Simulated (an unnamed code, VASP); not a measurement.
TiTe: VASP beside the unnamed code

The input INCAR:

```
PREC     = Accurate       # precision mode
ENCUT    = 500            # plane-wave cutoff, eV
EDIFF    = 1E-6           # SCF threshold, eV
ISMEAR   = -1             # smearing method
SIGMA    = 0.05           # smearing width, eV
LREAL    = False          # projectors in reciprocal space
LASPH    = True           # aspherical terms in the spheres
NELM     = 120            # most SCF steps
ALGO     = Normal         # electronic algorithm
ISIF     = 2              # what is computed and relaxed
LWAVE    = False          # write WAVECAR
LCHARG   = False          # write CHGCAR
GGA      = PS             # functional
NBANDS   = 26             # bands
GGA_COMPAT= False
```

Contents of KPOINTS:

```
regular mesh
0
Gamma
  8 8 4
```

Contents of POSCAR:

```
TiTe
1.0
    3.8420000000      0.0000000000      0.0000000000
   -1.9210000000      3.3272696013      0.0000000000
    0.0000000000      0.0000000000      6.6591200000
Te Ti
2 2
Direct
    0.6666666667      0.3333333333      0.7500000000
    0.3333333333      0.6666666667      0.2500000000
    0.0000000000      0.0000000000      0.5000000000
    0.0000000000      0.0000000000      0.0000000000
```

input.yaml

```yaml
crystal:
  lattice:
    - [3.842, 0.0, 0.0]
    - [-1.921, 3.3272696013, 0.0]
    - [0.0, 0.0, 6.65912]
  atoms:
    - { symbol: Te, position: [0.6666666667, 0.3333333333, 0.75] }
    - { symbol: Te, position: [0.3333333333, 0.6666666667, 0.25] }
    - { symbol: Ti, position: [0.0, 0.0, 0.5] }
    - { symbol: Ti, position: [0.0, 0.0, 0.0] }
kpoints:
  mp_grid: { grid: [8, 8, 4] }
  band_path:
    path:
      - [0.0, 0.0, 0.0]
      - [0.5, 0.0, 0.0]
      - [0.3333333333, 0.3333333333, 0.0]
      - [0.0, 0.0, 0.0]
      - [0.0, 0.0, 0.5]
      - [0.5, 0.0, 0.5]
      - [0.3333333333, 0.3333333333, 0.5]
      - [0.0, 0.0, 0.5]
    npoints: 12
scf:
  occupations: { method: fermi_dirac, width: 0.05 }
hamiltonian:
  xc: pbesol
  pseudopotentials: { kind: all_electron, lapw: { basis_error: 0.002 } }
output:
  forces: true
  stress: true
  eigenvalues: true
```

Change from the starting cell: strain_z = 0.04.

Alike in both runs: functional PBEsol; k mesh 8 × 8 × 4; occupations fermi-dirac, width 0.05 eV; no spin polarisation.

```csv
,VASP,unnamed code
version,VASP 6.6.1,unnamed code
potentials or method,"VASP PAW PBE potentials, release 64 (Te, Ti_sv), cutoff 500 eV","all-electron LAPW, scalar-relativistic"
task,single point,band structure
```

VASP gave:

```
gap on the k mesh at the Fermi level (eV)                     : none
pressure (GPa)                                                : -1.2
traceless stress, the component that is largest in VASP (GPa) : 3.30
```

Task: What did the unnamed code give for the same quantities?

Result: gap on the k mesh at the Fermi level (eV): none; pressure (GPa): -1.3; traceless stress, the component that is largest in VASP (GPa): 3.28.

VASP's potentials were made for PBE, not for PBEsol. A gap of «none» marks a metal or a gap that the smearing closes. The unnamed code ran all-electron here, and VASP with PAW potentials.

Spin-orbit coupling is off throughout.

Run times:

- unnamed code: 20 s of wall time on 2 threads of an Arm Neoverse V2, started by `dft run input.yaml --threads 2 --pin off --max-ram 8192MiB --backend cpu --events-out ev --progress --plain --runs-dir out`.

Each run was timed once on a host shared with other jobs, which can slow it. A time includes anything else that the run computed. The unnamed code was a development build. These times show the scale of the cost.
